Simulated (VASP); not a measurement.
Write the native input for VASP 6.6.1 that does the following.

```yaml
Task: relaxation of the atoms
Functional: LDA
Potentials_or_basis: VASP PAW LDA potentials, release 64 (Ga_d, P)
Cutoff: 450 eV
k_mesh: 8 × 8 × 8
Occupations: gaussian, width 0.02 eV
Spin: no spin polarisation
Dipole_correction: no
Further_INCAR_settings: ALGO = Normal; EDIFF = 1e-07; IBRION = 2; EDIFFG = -0.002; NSW = 60
```

The structure of GaP lies in POSCAR:

```
GaP
1.0
    0.0212232290      2.6899724376      2.6687492086
    2.6899724376      0.0212232290      2.6687492086
    2.7111956666      2.7111956666      0.0000000000
Ga P
1 1
Direct
    0.0012058469      0.0012058469     -0.0012058469
    0.2487941531      0.2487941531      0.2512058469
```

This cell differs from its parent crystal: strained cell.

These files were run (other wordings do the same):

INCAR

```
SYSTEM = GaP
ALGO     = Normal         ! electronic algorithm
EDIFF    = 1E-7           ! SCF threshold, eV
EDIFFG   = -0.002         ! ionic threshold
ENCUT    = 450            ! plane-wave cutoff, eV
GGA      = CA             ! functional
GGA_COMPAT= .False.      
IBRION   = 2              ! ionic algorithm
ISIF     = 2              ! what is computed and relaxed
ISMEAR   = 0              ! smearing method
LASPH    = .True.         ! aspherical terms in the spheres
LCHARG   = .False.        ! write CHGCAR
LREAL    = .False.        ! projectors in reciprocal space
LWAVE    = .False.        ! write WAVECAR
NELM     = 120            ! most SCF steps
NELMIN   = 4            
NSW      = 60             ! ionic steps
PREC     = Accurate       ! precision mode
SIGMA    = 0.02           ! smearing width, eV
```

KPOINTS

```
k-points
0
Gamma
  8 8 8
  0 0 0
```

Potentials or basis: VASP PAW LDA potentials, release 64 (Ga_d, P).

Command:

```sh
$ cat potpaw_LDA.64/Ga_d/POTCAR potpaw_LDA.64/P/POTCAR > POTCAR
$ mpirun -np 1 vasp_std > vasp.out
```

It gave:

```json
{
  "Pressure after relaxing": "1.4 GPa",
  "Band gap on the k mesh": "1.24 eV (least direct gap 1.96 eV)"
}
```

Caveat: the cell differs from its parent crystal (strained cell).

Run time: 53 s on 1 thread of Oxide Virtual Turin-like Processor, on a shared host, peak memory 0.13 GiB.
